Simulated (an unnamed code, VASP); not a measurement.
**One calculation of LiBr, two programs**

The input INCAR:

```
SYSTEM = LiBr
PREC = Accurate
ENCUT = 750
EDIFF = 1E-6
ISMEAR = -1
SIGMA = 0.03
LREAL = .False.
LASPH = .True.
NELM = 120
ALGO = Normal
ISIF = 2
LWAVE = .False.
LCHARG = .True.
GGA = PE
LELF = .True.
LVHAR = .True.
NBANDS = 12
GGA_COMPAT = .False.
```

KPOINTS

```
regular mesh
0
Gamma
  4 4 4
  0 0 0
```

Contents of POSCAR:

```
LiBr
1.0
    0.0000000000      2.7506500000      2.7506500000
    2.7506500000      0.0000000000      2.7506500000
    2.7506500000      2.7506500000      0.0000000000
Br Li
1 1
Direct
    0.5000000000      0.5000000000      0.5000000000
    0.0000000000      0.0000000000      0.0000000000
```

input.yaml

```yaml
crystal:
  lattice:
    - [0.0, 2.75065, 2.75065]
    - [2.75065, 0.0, 2.75065]
    - [2.75065, 2.75065, 0.0]
  atoms:
    - { symbol: Br, position: [0.5, 0.5, 0.5] }
    - { symbol: Li, position: [0.0, 0.0, 0.0] }
kpoints:
  mp_grid: { grid: [4, 4, 4] }
scf:
  occupations: { method: fermi_dirac, width: 0.03 }
hamiltonian:
  xc: pbe
  pseudopotentials: { kind: all_electron, lapw: { basis_error: 0.002 } }
output:
  forces: true
  stress: true
  eigenvalues: true
```

Alike in both runs: task single point; functional PBE; k mesh 4 × 4 × 4; occupations fermi-dirac, width 0.03 eV; no spin polarisation.

|  | VASP | unnamed code |
| --- | --- | --- |
| version | VASP 6.6.1 | unnamed code |
| potentials or method | VASP PAW PBE potentials, release 64 (Br, Li_sv), cutoff 750 eV | all-electron LAPW, scalar-relativistic |

VASP gave:

| Item | Value |
| --- | --- |
| gap on the k mesh at the Fermi level (eV) | 4.94 |
| least direct gap on the mesh (eV) | 4.94 |
| pressure (GPa) | 0.2 |

Task: Estimate the unnamed code's values.

Result: gap on the k mesh at the Fermi level (eV): 4.93; least direct gap on the mesh (eV): 4.93; pressure (GPa): 0.3.

The unnamed code ran all-electron here, and VASP with PAW potentials.

The k mesh is coarse, so the values compare programs but aren't converged.

Time and hardware:

|  | VASP | unnamed code |
| --- | --- | --- |
| wall time | not given | 1.3 s |
| run on | 1 core | 1 thread |
| processor | Intel Xeon 8259CL | Arm Neoverse V1 |
| launch command | `mpirun -np 1 vasp_std > vasp.out` | `dft run input.yaml --threads 1 --pin off --max-ram 2560MiB --backend cpu --events-out ev --progress --plain --runs-dir out` |

Each run was timed once on a shared host, so it is rough. A run may also have computed things that aren't shown. The unnamed code was a development build. These times show the scale of the cost.
